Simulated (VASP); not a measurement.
Wanted: the native input for a VASP 6.6.1 run.

```
Task                   : single point
Functional             : LDA
Potentials or basis    : VASP PAW LDA potentials, release 64 (Cu, Au)
Cutoff                 : 600 eV
k mesh                 : 10 × 10 × 8
Occupations            : gaussian, width 0.1 eV
Spin                   : no spin polarisation
Dipole correction      : no
Further INCAR settings : ALGO = Normal; EDIFF = 1e-06; NBANDS = 18
```

The structure of CuAu lies in POSCAR:

```
CuAu
1.0
    2.8107490000      0.0000000000      0.0000000000
    0.0000000000      2.8107490000      0.0000000000
    0.0000000000      0.0000000000      3.6850000000
Cu Au
1 1
Direct
    0.5000000000      0.5000000000      0.5000000000
    0.0000000000      0.0000000000      0.0000000000
```

These files were run (other wordings do the same):

INCAR

```
SYSTEM = CuAu
ALGO = Normal ; EDIFF = 1E-6
ENCUT = 600 ; GGA = CA
GGA_COMPAT = .False. ; ISIF = 2
ISMEAR = 0 ; LASPH = .True.
LCHARG = .False. ; LREAL = .False.
LWAVE = .False. ; NBANDS = 18
NELM = 120 ; PREC = Accurate
SIGMA = 0.1
```

KPOINTS

```
k-points
0
Gamma
  10 10 8
  0 0 0
```

Potentials or basis: VASP PAW LDA potentials, release 64 (Cu, Au).

Launch:

```sh
$ cat potpaw_LDA.64/Cu/POTCAR potpaw_LDA.64/Au/POTCAR > POTCAR
$ mpirun -np 1 vasp_std > vasp.out
```

Results of the run:

```
Pressure               : -8.3 GPa
Band gap on the k mesh : zero (bands 11 and 12 overlap by 7.28 eV)
```

Caveat: the cell stands under tension; spin-orbit coupling is left out, which moves the levels of the heavy elements.

It took 52 s on 1 thread of Intel(R) Xeon(R) Processor (Emerald Rapids) (shared host), peak memory 0.19 GiB.
